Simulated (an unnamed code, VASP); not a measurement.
## Two plane-wave programs on InSbO

```
In Sb O
1.0
     3.88579    0.00000    0.00000
    -1.94290    3.36519    0.00000
     0.00000    0.00000    5.33982
In Sb O
1 1 1
Cartesian
  0.0000 0.0000 0.0000
  0.0000 2.2435 2.6699
  1.9429 1.1217 2.6699
```

Change from the starting cell: species swapped into the NdAlSi type (P-6m2, No. 187).

Alike in both runs: functional PBE; k mesh 12 × 12 × 8; occupations gaussian, width 0.1 eV; no spin polarisation.

The unnamed code relaxed the structure, and its values are those at the end. VASP's run is a single point on that final structure, the one shown.

|  | VASP | unnamed code |
| --- | --- | --- |
| version | VASP 6.6.1 | unnamed code |
| potentials or method | VASP PAW PBE potentials, release 64 (In_d, Sb, O) | scalar-relativistic, plane waves, PAW |
| plane-wave cutoff (eV) | 520 | 420 |
| valence electrons in the cell | 24 | 34 |

|  | VASP | unnamed code | unnamed code less VASP |
| --- | --- | --- | --- |
| gap on the k mesh at the Fermi level (eV) | none | none | - |
| pressure (GPa) | -0.3 | 0.0 | +0.31 |

A gap of «none» marks a metal or a gap that the smearing closes. VASP's potentials hold 24 valence electrons a cell and the unnamed code's 34, so a difference there can come from the potentials and not from the codes.

Neither program's run includes spin-orbit coupling.

Time and hardware:

- unnamed code: 130 s of wall time on 1 thread of an Intel Xeon Platinum 8488C (Sapphire Rapids), started by `dft run input.yaml --threads 1 --pin off --max-ram 2560MiB --backend cpu --events-out ev --progress --plain --runs-dir out`.

Each time is that of a single run on a host shared with other jobs, which can slow it. The unnamed code's time covers its whole relaxation, of 7 steps. The unnamed code was a development build.
